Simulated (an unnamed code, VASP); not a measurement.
# Two plane-wave programs on Ni

INCAR

```
SYSTEM = Ni
ALGO = Normal ; EDIFF = 1E-6
ENCUT = 520 ; GGA = RP
ISIF = 2 ; ISMEAR = -1
ISPIN = 2 ; LASPH = .TRUE.
LCHARG = .FALSE. ; LMAXMIX = 4
LORBIT = 11 ; LREAL = .FALSE.
LWAVE = .FALSE. ; MAGMOM = 0.691 0.691
NBANDS = 21 ; NELM = 150
PREC = Accurate ; SIGMA = 0.05
```

The input KPOINTS:

```
k-points
0
G
  20 20 15
  0 0 0
```

The input POSCAR:

```
Ni
1.0
    2.4746285666      0.0000000000      0.0000000000
    0.0000000000      2.4746285666      0.0000000000
    0.0000000000      0.0000000000      3.4960366821
Ni
2
Direct
    0.0000000000      0.0000000000      0.0000000000
    0.5000000000      0.5000000000      0.5000000000
```

Input for the unnamed code:

```yaml
crystal:
  lattice:
    - [2.4746285666, 0.0, 0.0]
    - [0.0, 2.4746285666, 0.0]
    - [0.0, 0.0, 3.4960366821]
  atoms:
    - { symbol: Ni, position: [0.0, 0.0, 0.0], spin: 0.691 }
    - { symbol: Ni, position: [0.5, 0.5, 0.5], spin: 0.691 }
hamiltonian:
  xc: rpbe
  pseudopotentials:
    kind: paw
    paw:
      Ni: "pseudopotentials/Ni.paw"
basis:
  ecutwfc: 420
  fft_grid_basis: typed
kpoints:
  mp_grid: { grid: [20, 20, 15], shift: [0, 0, 0] }
magnetization:
  spin_polarized: true
scf:
  occupations: { method: fermi_dirac, width: 0.05 }
output:
  stress: true
```

Alike in both runs: task single point; functional RPBE; k mesh 20 × 20 × 15; occupations fermi-dirac, width 0.05 eV; collinear spin.

|  | VASP | unnamed code |
| --- | --- | --- |
| version | VASP 6.6.1 | unnamed code |
| potentials or method | VASP PAW PBE potentials, release 64 (Ni) | plane waves (420 eV) with PAW, scalar-relativistic |
| plane-wave cutoff (eV) | 520 | 420 |
| valence electrons in the cell | 20 | 36 |

The unnamed code gave:

```
pressure (GPa)                                                : 9.3
traceless stress, the component that is largest in VASP (GPa) : 0.08
net moment per atom (μB)                                      : 0.64
size of the moment on the site where the two differ most (μB) : 0.68
```

**Question.** What did VASP give for the same quantities?

**Answer.** Pressure (GPa): 9.4; traceless stress, the component that is largest in VASP (GPa): 0.06; net moment per atom (μB): 0.63; size of the moment on the site where the two differ most (μB): 0.64.

VASP's potentials were made for PBE, not for RPBE. Site moments also hang on the region over which each program counts them. VASP's potentials hold 20 valence electrons a cell and the unnamed code's 36, so a difference there can come from the potentials and not from the codes.
